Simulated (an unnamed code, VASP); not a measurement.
One calculation of Ta3WO2, two programs

```
Ta W O
1.0
     4.30057    0.00000    0.00000
     0.00000    4.30057    0.00000
     0.00000    0.00000    4.35324
Ta W O
3 1 2
Cartesian
  0.0000 2.1503 4.7719
  2.1503 0.0000 4.7719
  2.1503 2.1503 2.5951
  0.0000 0.0000 2.5959
  0.0000 0.0000 0.4197
  2.1503 2.1503 0.4183
```

Alike in both runs: functional PBE; k mesh 4 × 4 × 4; occupations gaussian, width 0.1 eV; collinear spin.

The unnamed code relaxed the structure, and its values are those at the end. VASP's run is a single point on that final structure, the one shown.

|  | VASP | unnamed code |
| --- | --- | --- |
| version | VASP 6.6.1 | unnamed code |
| potentials or method | VASP PAW PBE potentials, release 64 (Ta_pv, W_sv, O) | scalar-relativistic, plane waves, PAW |
| plane-wave cutoff (eV) | 600 | 420 |
| valence electrons in the cell | 59 | 65 |

The unnamed code gave:

| Property | Result |
| --- | --- |
| gap on the k mesh at the Fermi level (eV) | none |
| pressure (GPa) | -0.2 |
| net moment per atom (μB) | 0.00 |

Q: What did VASP give for the same quantities?

A: gap on the k mesh at the Fermi level (eV): none; pressure (GPa): 0.3; net moment per atom (μB): 0.00.

A gap of «none» marks a metal or a gap that the smearing closes. VASP's potentials hold 59 valence electrons a cell and the unnamed code's 65, so a difference there can come from the potentials and not from the codes. The unnamed code's warnings: seeded moment not kept.

The k mesh is coarse, so the values compare programs but aren't converged. Neither program's run includes spin-orbit coupling.

Time and hardware:

- unnamed code: 10 min of wall time on 1 thread of an Intel Xeon at 2.7 GHz, started by `dft run input.yaml --threads 1 --pin off --max-ram 2560MiB --backend cpu --events-out ev --progress --plain --runs-dir out`.

Each time is that of a single run on a shared host, so it is rough. The unnamed code's time covers its whole relaxation, of 14 steps. The unnamed code was a development build.
